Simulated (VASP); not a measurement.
# TiO2 (P4_2/mnm) in VASP: further runs, part 2 of 2

VASP 6.6.1. The steps go on from the part before.

## 3. Electric field gradients, PBE (10.82 Å³/atom)

INCAR

```
PREC = Accurate
ENCUT = 520
EDIFF = 1E-8
ISMEAR = -1
SIGMA = 0.05
LREAL = F
LASPH = T
NELM = 80
ALGO = Normal
ISIF = 2
LWAVE = F
LCHARG = F
GGA = PE
LEFG = T
NBANDS = 33
```

KPOINTS

```
regular mesh
0
Gamma
  7 7 10
```

POSCAR

```
TiO2
1.0
    4.6544543012      0.0000000000      0.0000000000
    0.0000000000      4.6544543012      0.0000000000
    0.0000000000      0.0000000000      2.9979386759
Ti O
2 4
Direct
    0.0000000000      0.0000000000      0.0000000000
    0.5000000000      0.5000000000      0.5000000000
    0.3060000000      0.3060000000      0.0000000000
    0.1940000000      0.8060000000      0.5000000000
    0.6940000000      0.6940000000      0.0000000000
    0.8060000000      0.1940000000      0.5000000000
```

Potentials or basis: VASP PAW PBE potentials, release 64 (Ti_sv, O).

Started as:

```console
$ cat potpaw_PBE.64/Ti_sv/POTCAR potpaw_PBE.64/O/POTCAR > POTCAR
$ mpirun -np 1 vasp_std > vasp.out
```

OUTCAR:

```text
PREC = Accurate
   ENCUT = 520
   EDIFF = 1E-8
   ISMEAR = -1
   LREAL = F
   LASPH = T
   NELM = 80
   ISIF = 2
   GGA = PE

 ion  position               nearest neighbor table
   1  0.000  0.000  0.000-   4 1.97   6 1.97   4 1.97   6 1.97   5 2.01   3 2.01
   2  0.500  0.500  0.500-   3 1.97   5 1.97   3 1.97   5 1.97   4 2.01   6 2.01
   3  0.306  0.306  0.000-   2 1.97   2 1.97   1 2.01
   4  0.194  0.806  0.500-   1 1.97   1 1.97   2 2.01
   5  0.694  0.694  0.000-   2 1.97   2 1.97   1 2.01
   6  0.806  0.194  0.500-   1 1.97   1 1.97   2 2.01

  LATTYP: Found a simple tetragonal cell.
 ALAT       =     4.6544543012
 C/A-ratio  =     0.6441010013

  Lattice vectors:

 A1 = (   4.6544543012,   0.0000000000,   0.0000000000)
 A2 = (   0.0000000000,   4.6544543012,   0.0000000000)
 A3 = (   0.0000000000,   0.0000000000,   2.9979386759)

Analysis of symmetry for initial positions (statically):
=====================================================================
 Subroutine PRICEL returns:
 Original cell was already a primitive cell.
[... 1080 lines left out ...]
 -----------------------------------------------------------------------------------
    total drift:                               -0.000000      0.000000      0.000000

  FREE ENERGIE OF THE ION-ELECTRON SYSTEM (eV)
  ---------------------------------------------------
  free  energy   TOTEN  =       -53.6658451076 eV

  energy  without entropy=      -53.6658451067  energy(sigma->0) =      -53.66584511

 Electric field gradients (V/A^2)
---------------------------------------------------------------------
 ion       V_xx      V_yy      V_zz      V_xy      V_xz      V_yz
---------------------------------------------------------------------
   1      12.125    12.125   -24.250     6.144    -0.000    -0.000
   2      12.125    12.125   -24.250    -6.144    -0.000     0.000
   3       0.636     0.636    -1.272    23.323     0.000    -0.000
   4       0.636     0.636    -1.272   -23.323    -0.000    -0.000
   5       0.636     0.636    -1.272    23.323    -0.000    -0.000
   6       0.636     0.636    -1.272   -23.323     0.000    -0.000
---------------------------------------------------------------------

 Electric field gradients after diagonalization (V/A^2)
 (convention: |V_zz| > |V_xx| > |V_yy|)
----------------------------------------------------------------------
 ion       V_xx      V_yy      V_zz     asymmetry (V_yy - V_xx)/ V_zz
----------------------------------------------------------------------
   1      18.269     5.981   -24.250       0.507
   2      18.269     5.981   -24.250       0.507
   3     -22.687    -1.272    23.959       0.894
   4     -22.687    -1.272    23.959       0.894
   5     -22.687    -1.272    23.959       0.894
   6     -22.687    -1.272    23.959       0.894
----------------------------------------------------------------------

           NMR quadrupolar parameters

 Cq : quadrupolar parameter    Cq=e*Q*V_zz/h
 eta: asymmetry parameters     (V_yy - V_xx)/ V_zz
 Q  : nuclear electric quadrupole moment in mb (millibarn)
----------------------------------------------------------------------
 ion       Cq(MHz)       eta       Q (mb)
----------------------------------------------------------------------
   1      -0.059       0.507       1.000
   2      -0.059       0.507       1.000
   3       0.058       0.894       1.000
   4       0.058       0.894       1.000
   5       0.058       0.894       1.000
   6       0.058       0.894       1.000
----------------------------------------------------------------------
```

stdout:

```text
POSCAR found type information on POSCAR TiO
 POSCAR found :  2 types and       6 ions
 scaLAPACK will be used
 LDA part: xc-table for (Slater+PW92), standard interpolation
 POSCAR, INCAR and KPOINTS ok, starting setup
 FFT: planning ... GRIDC
 FFT: planning ... GRID_SOFT
 FFT: planning ... GRID
 WAVECAR not read
 entering main loop
ion   1

ion   2

ion   3

ion   4

ion   5

ion   6
```

Run time: 4.5 min. Hardware: 1 thread of Oxide Virtual Turin-like, shared host; peak memory 0.2 GiB.

What came out:

* Free energy: -53.6658 eV
* Pressure: -3.0 GPa
* Largest force: 0.055 eV/Å
* Band gap on the k mesh: 1.81 eV
* Largest electric field gradient by atom: Ti -24.2; O +24.0 V/Å²

Forces on the atoms (eV/Å):
```
Ti   0.000  0.000  0.000
Ti   0.000  0.000  0.000
O   -0.039 -0.039  0.000
O    0.039 -0.039  0.000
O    0.039  0.039  0.000
O   -0.039  0.039  0.000
```

Stress tensor (GPa, compression positive):
```
-2.01  0.00  0.00
 0.00 -2.01  0.00
 0.00  0.00 -4.98
```

Levels at points of the mesh, in eV from the valence-band top:
```
           k point  band 20  band 21  band 22  band 23  band 24  band 25  band 26  band 27  band 28  band 29
(0.00, 0.00, 0.00)    -1.93    -0.70    -0.42    -0.42     0.00     1.81     2.12     2.32     2.38     2.38
(0.00, 0.00, 0.50)    -2.66    -2.19    -2.19    -1.39    -1.39     2.80     2.80     2.99     2.99     3.52
```

Electric field gradients, principal values (V/Å²):
```
atom   least   middle  greatest (by size)
1 Ti   5.981   18.269             -24.250
2 Ti   5.981   18.269             -24.250
 3 O  -1.272  -22.687              23.959
 4 O  -1.272  -22.687              23.959
 5 O  -1.272  -22.687              23.959
 6 O  -1.272  -22.687              23.959
```

Caveat: without QUAD_EFG the Cq values of the log hold for a quadrupole moment of 1 mb, not for the nuclei. A k mesh can miss the band edges.
